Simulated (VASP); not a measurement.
Set up this calculation in VASP 6.6.1, as the native input.

- Task: single point
- Functional: LDA
- Potentials or basis: VASP PAW LDA potentials, release 64 (Sr_sv, Co, P)
- Cutoff: 520 eV
- k mesh: 16 × 16 × 16
- Occupations: gaussian, width 0.05 eV
- Spin: no spin polarisation
- Dipole correction: no
- Further INCAR settings: ALGO = Normal; EDIFF = 1e-06; NBANDS = 27

The structure of SrCo2P2 lies in POSCAR:

```
SrCo2P2
1.0
   -1.8147819059      1.8147819059      5.7078662823
    1.8147819059     -1.8147819059      5.7078662823
    1.8147819059      1.8147819059     -5.7078662823
Sr Co P
1 2 2
Direct
    0.0000000000      0.0000000000      0.0000000000
    0.7500000000      0.2500000000      0.5000000000
    0.2500000000      0.7500000000      0.5000000000
    0.3531025617      0.3531025617      0.0000000000
    0.6468974383      0.6468974383      0.0000000000
```

One way to write it, as run:

INCAR

```
SYSTEM = SrCo2P2
ALGO = Normal
EDIFF = 1E-6
ENCUT = 520
GGA = CA
ISIF = 2
ISMEAR = 0
LASPH = .True.
LCHARG = .False.
LREAL = .False.
LWAVE = .False.
NBANDS = 27
NELM = 80
PREC = Accurate
SIGMA = 0.05
```

KPOINTS

```
k-points
0
Gamma
  16 16 16
  0 0 0
```

Potentials or basis: VASP PAW LDA potentials, release 64 (Sr_sv, Co, P).

Command:

```sh
$ cat potpaw_LDA.64/Sr_sv/POTCAR potpaw_LDA.64/Co/POTCAR potpaw_LDA.64/P/POTCAR > POTCAR
$ mpirun -np 1 vasp_std > vasp.out
```

Results of the run:

```yaml
Pressure: 2.5 GPa
Largest_force: 0.011 eV/Å
Band_gap_on_the_k_mesh: zero (bands 19 and 20 overlap by 1.99 eV)
```

Caveat: the run has no spin polarisation.

Run time: 21 min on 1 thread of Intel(R) Xeon(R) Platinum 8259CL CPU @ 2.50GHz (Skylake/Cascade Lake) (shared host), peak memory 0.8 GiB.
